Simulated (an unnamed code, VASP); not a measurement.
**TlBr: VASP beside the unnamed code**

INCAR

```
ALGO = Normal
EDIFF = 1E-6
ENCUT = 500
GGA = PE
GGA_COMPAT = False
ISIF = 2
ISMEAR = -1
LASPH = True
LCHARG = False
LREAL = False
LWAVE = False
NBANDS = 17
NELM = 120
PREC = Accurate
SIGMA = 0.02
```

The input KPOINTS:

```
k-points
0
Gamma
  6 6 6
```

Contents of POSCAR:

```
TlBr
1.0
    3.9451847160      0.0000000000      0.0000000000
    0.0000000000      3.9451847160      0.0000000000
    0.0000000000      0.0000000000      3.9451847160
Tl Br
1 1
Direct
    0.0000000000      0.0000000000      0.0000000000
    0.5000000000      0.5000000000      0.5000000000
```

Input for the unnamed code:

```yaml
crystal:
  lattice:
    - [3.945184716, 0.0, 0.0]
    - [0.0, 3.945184716, 0.0]
    - [0.0, 0.0, 3.945184716]
  atoms:
    - { symbol: Tl, position: [0.0, 0.0, 0.0] }
    - { symbol: Br, position: [0.5, 0.5, 0.5] }
kpoints:
  mp_grid: { grid: [6, 6, 6] }
  band_path:
    path:
      - [[0.0, 0.0, 0.0], [-9.417843865883e-51, 0.5, -1.627241040282e-35], [0.5, 0.5, 4.881723120846e-35], [0.0, 0.0, 0.0], [0.5, 0.5, 0.5], [-9.417843865883e-51, 0.5, -1.627241040282e-35]]
      - [[0.5, 0.5, 0.5], [0.5, 0.5, 4.881723120846e-35]]
    npoints: 10
hamiltonian:
  xc: pbe
scf:
  occupations: { method: fermi_dirac, width: 0.02 }
  n_extra_bands: 4
output:
  forces: true
  stress: true
  eigenvalues: true
```

Alike in both runs: task single point; functional PBE; k mesh 6 × 6 × 6; occupations fermi-dirac, width 0.02 eV; no spin polarisation.

|  | VASP | unnamed code |
| --- | --- | --- |
| version | VASP 6.6.1 | unnamed code |
| potentials or method | VASP PAW PBE potentials, release 64 (Tl_d, Br) | plane waves, PAW |
| plane-wave cutoff (eV) | 500 | 420 |
| valence electrons in the cell | 20 | 20 |

The unnamed code gave:

```
gap on the k mesh at the Fermi level (eV) : 1.78
pressure (GPa)                            : 2.0
```

**Question.** Estimate VASP's values.

**Answer.** gap on the k mesh at the Fermi level (eV): 1.79; pressure (GPa): 1.9.

The functional is the same, so the differences come from potentials, cutoffs and numerics.

Neither program's run includes spin-orbit coupling.

Run times:

- unnamed code: 1.1 s of wall time on 2 threads of an AMD EPYC 7R13 (Zen 3), started by `dft run input.yaml --threads 2 --pin off --max-ram 29491MiB --backend cpu --events-out ev --progress --plain --runs-dir out`.

Each time is that of a single run on a host shared with other jobs, which can slow it. A run may also have computed things that aren't shown. The unnamed code was a development build.
